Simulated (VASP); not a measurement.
# SiC (P6_3mc) in VASP: single point with PBE

Aim: the single point of SiC with PBE.

All numbers are computed with VASP 6.6.1; they aren't measurements. Logs are shortened: lines on timing, memory, paths and dates and some standing lists are left out, and cuts for length are marked.

## 1. The cell of the first run

The structure is hexagonal, space group P6_3mc (No. 186). Conventional cell: a = 3.094 Å, b = 3.094 Å, c = 10.129 Å, α = 90.00°, β = 90.00°, γ = 120.00°. Within 2.5 Å of Si (site symmetry 3m) lie 4 C at 1.90 Å. Within 2.5 Å of Si (site symmetry 3m) lie 4 C at 1.89 to 1.90 Å. Within 2.5 Å of C (site symmetry 3m) lie 4 Si at 1.89 to 1.90 Å. C (site symmetry 3m) has 4 Si at 1.90 Å within 2.5 Å.

## 2. Single point, PBE

INCAR reads:

```
PREC = Accurate ; ENCUT = 600
EDIFF = 1E-6 ; ISMEAR = 0
SIGMA = 0.02 ; LREAL = F
LASPH = T ; NELM = 120
ALGO = Normal ; ISIF = 2
LWAVE = F ; LCHARG = F
GGA = PE ; NBANDS = 26
GGA_COMPAT = F
```

KPOINTS reads:

```
regular mesh
0
Gamma
  12 12 4
```

POSCAR reads:

```
SiC
1.0
    3.0941201827     -0.0000000029      0.0000000000
   -1.5470600888      2.6795866820      0.0000000000
    0.0000000000      0.0000000000     10.1293391947
Si C
4 4
Direct
    0.6666666667      0.3333333333      0.9378441882
    0.3333333333      0.6666666667      0.4378441882
    0.0000000000      0.0000000000      0.6878995562
    0.0000000000      0.0000000000      0.1878995562
    0.6666666667      0.3333333333      0.7498074459
    0.3333333333      0.6666666667      0.2498074459
    0.0000000000      0.0000000000      0.5004478097
    0.0000000000      0.0000000000      0.0004478097
```

Potentials or basis: VASP PAW PBE potentials, release 64 (Si, C).

The run is started by

```sh
cat potpaw_PBE.64/Si/POTCAR potpaw_PBE.64/C/POTCAR > POTCAR
mpirun -np 1 vasp_std > vasp.out
```

OUTCAR:

```text
PREC = Accurate
   ENCUT = 600
   EDIFF = 1E-6
   ISMEAR = 0
   LREAL = F
   LASPH = T
   NELM = 120
   ISIF = 2
   GGA = PE

 ion  position               nearest neighbor table
   1  0.667  0.333  0.938-   8 1.90   8 1.90   8 1.90   5 1.90   3 3.10   3 3.10   3 3.10   4 3.10
                             4 3.10   4 3.10
   2  0.333  0.667  0.438-   7 1.90   7 1.90   7 1.90   6 1.90   4 3.10   4 3.10   4 3.10   3 3.10
                             3 3.10   3 3.10
   3  0.000  0.000  0.688-   5 1.89   5 1.89   5 1.89   7 1.90   1 3.10   1 3.10   1 3.10   2 3.10
                             2 3.10   2 3.10
   4  0.000  0.000  0.188-   6 1.89   6 1.89   6 1.89   8 1.90   2 3.10   2 3.10   2 3.10   1 3.10
                             1 3.10   1 3.10
   5  0.667  0.333  0.750-   3 1.89   3 1.89   3 1.89   1 1.90
   6  0.333  0.667  0.250-   4 1.89   4 1.89   4 1.89   2 1.90
   7  0.000  0.000  0.500-   2 1.90   2 1.90   2 1.90   3 1.90
   8  0.000  0.000  0.000-   1 1.90   1 1.90   1 1.90   4 1.90

  LATTYP: Found a hexagonal cell.
 ALAT       =     3.0941201827
 C/A-ratio  =     3.2737381215

  Lattice vectors:

 A1 = (   3.0941201827,  -0.0000000029,   0.0000000000)
 A2 = (  -1.5470600888,   2.6795866820,   0.0000000000)
 A3 = (   0.0000000000,   0.0000000000,  10.1293391947)

Analysis of symmetry for initial positions (statically):
=====================================================================
 Subroutine PRICEL returns:
 Original cell was already a primitive cell.

 Routine SETGRP: Setting up the symmetry group for a
 hexagonal supercell.

 Subroutine GETGRP returns: Found 12 space group operations
 (whereof  6 operations were pure point group operations)
 out of a pool of 24 trial point group operations.

The static configuration has the point symmetry C_3v.
 The point group associated with its full space group is C_6v.

Analysis of symmetry for dynamics (positions and initial velocities):
=====================================================================
 Subroutine PRICEL returns:
 Original cell was already a primitive cell.

 Routine SETGRP: Setting up the symmetry group for a
 hexagonal supercell.

 Subroutine GETGRP returns: Found 12 space group operations
 (whereof  6 operations were pure point group operations)
 out of a pool of 24 trial point group operations.

The dynamic configuration has the point symmetry C_3v.
[... 115 lines left out ...]
   NSW    =      0    number of steps for IOM
   IBRION =     -1    ionic relax: 0-MD 1-quasi-New 2-CG
   NFREE  =      0    steps in history (QN), initial steepest desc. (CG)
   ISIF   =      2    stress and relaxation
   ISYM   =      2    0-nonsym 1-usesym 2-fastsym
   POTIM  = 0.5000    time-step for ionic-motion
   TEBEG  =    0.0;   TEEND  =   0.0 temperature during run
   PSTRESS=    0.0 pullay stress
   NELECT =      32.0000    total number of electrons
   NUPDOWN=      -1.0000    fix difference up-down
   EMIN   =  10.00;   EMAX   =-10.00  energy-range for DOS
   EFERMI =   0.00;   METHOD = LEGACY
   ISMEAR =     0;   SIGMA  =   0.02  broadening in eV -4-tet -1-fermi 0-gaus
   EFERMI_NEDOS =   21; number of points for ismear=-14 and -15
   IALGO  =     38    algorithm
   IMIX   =      4    mixing-type and parameters
     AMIX     =   0.40;   BMIX     =  1.00
     AMIX_MAG =   1.60;   BMIX_MAG =  1.00
  volume/ion in A,a.u.               =      10.50        70.84
  Fermi-wavevector in a.u.,A,eV,Ry     =   1.186851  2.242823 19.165368  1.408615
  Thomas-Fermi vector in A             =   2.323015
   LORBIT       =      0    0 simple, 1 ext, 2 COOP (PROOUT), +10 PAW based schemes
   GGA     = PE    functional components
   LHFCALC =     F    Hartree Fock is set to
   AEXX    =    0.0000 exact exchange contribution
   IVDW    =     0    specifies the selected vdW correction
   LEPSILON=     F    determine dielectric tensor
   LRPA    =     F    only Hartree local field effects (RPA)
 non-spin polarized calculation
 Gauss-broadening in eV      SIGMA  =   0.02
  energy-cutoff  :      600.00
  volume of cell :       83.98
 maximum number of plane-waves:      2820
 NGX is ok and might be reduce to    28

 number of electron      32.0000000 magnetization

 Free energy of the ion-electron system (eV)
  ---------------------------------------------------
  ext. energy  EPLUGINS =         0.00000000
  ---------------------------------------------------
  free energy    TOTEN  =       -60.25450850 eV

  energy without entropy =      -60.25450850  energy(sigma->0) =      -60.25450850

 E-fermi :   8.1047     XC(G=0): -11.2898

 val. band max:        8.0100679395   @ k =   0.0000   0.0000   0.0000
 cond. band min:      10.2334328557   @ k =   0.5000   0.0000   0.0000
 fundamental gap:      2.2233649162
 Fermi energy:         8.1047094122

 k-point     1 :       0.0000    0.0000    0.0000
  band No.  band energies     occupation
      1      -7.3552      2.00000
      2      -6.1921      2.00000
      3      -6.1563      2.00000
      4      -3.8434      2.00000
      5      -0.5172      2.00000
      6       3.6577      2.00000
[... 685 lines left out ...]
     25      16.5306      0.00000
     26      17.1548      0.00000

 [... further k-points ...]

------------------------ aborting loop because EDIFF is reached ----------------------------------------

  FORCE on cell =-STRESS in cart. coord.  units (eV):
  Direction    XX          YY          ZZ          XY          YZ          ZX
  --------------------------------------------------------------------------------------
  -------------------------------------------------------------------------------------
  Total       -0.0982186     -0.0982186     -0.0947028     -0.0000000     -0.0000000      0.0000000
  in kB       -1.8737791     -1.8737791     -1.8067055     -0.0000000     -0.0000000      0.0000000
  external PRESSURE =      -1.8514212 kB  Pullay stress =       0.0000000 kB

 VOLUME and BASIS-vectors are now :
 -----------------------------------------------------------------------------
  energy-cutoff  :      600.00
  volume of cell :       83.98
      direct lattice vectors                 reciprocal lattice vectors
     3.094120183 -0.000000003  0.000000000     0.323193652  0.186595941  0.000000000
    -1.547060089  2.679586682  0.000000000     0.000000000  0.373191883  0.000000000
     0.000000000  0.000000000 10.129339195     0.000000000  0.000000000  0.098723123

 POSITION                                       TOTAL-FORCE (eV/Angst)
 -----------------------------------------------------------------------------------
      1.54706      0.89320      9.49974         0.000000     -0.000000      0.001186
      0.00000      1.78639      4.43507        -0.000000      0.000000      0.001186
      0.00000      0.00000      6.96797        -0.000000      0.000000     -0.001129
      0.00000      0.00000      1.90330         0.000000     -0.000000     -0.001129
      1.54706      0.89320      7.59505        -0.000000      0.000000     -0.000125
      0.00000      1.78639      2.53038         0.000000     -0.000000     -0.000125
      0.00000      0.00000      5.06921        -0.000000      0.000000      0.000068
      0.00000      0.00000      0.00454         0.000000     -0.000000      0.000068
 -----------------------------------------------------------------------------------
    total drift:                                0.000000      0.000000     -0.000903

  FREE ENERGIE OF THE ION-ELECTRON SYSTEM (eV)
  ---------------------------------------------------
  free  energy   TOTEN  =       -60.2545085020 eV

  energy  without entropy=      -60.2545085020  energy(sigma->0) =      -60.25450850
```

Wall time 2.4 min (1 thread of Intel Xeon 8481C, shared host); peak memory 0.3 GiB.

What came out:

```yaml
Free_energy: -60.2545 eV
Pressure: -0.2 GPa
Band_gap_on_the_k_mesh: 2.22 eV (least direct gap 3.34 eV)
```

Levels at points of the mesh, in eV from the valence-band top:
```tsv
k point	band 12	band 13	band 14	band 15	band 16	band 17	band 18	band 19	band 20	band 21
(0.00, 0.00, 0.00)	-0.58	-0.58	-0.05	0.00	0.00	4.96	5.54	6.12	6.18	6.88
(0.50, 0.00, 0.00)	-2.37	-2.34	-2.20	-1.56	-1.12	2.22	2.34	4.18	4.66	5.23
(0.00, 0.00, 0.50)	-1.04	-0.21	-0.21	-0.21	-0.21	5.17	5.17	6.61	6.61	6.98
(0.50, 0.00, 0.50)	-2.99	-2.48	-2.48	-1.54	-1.54	2.63	2.63	4.17	4.17	6.01
```

A k mesh can miss the band edges.
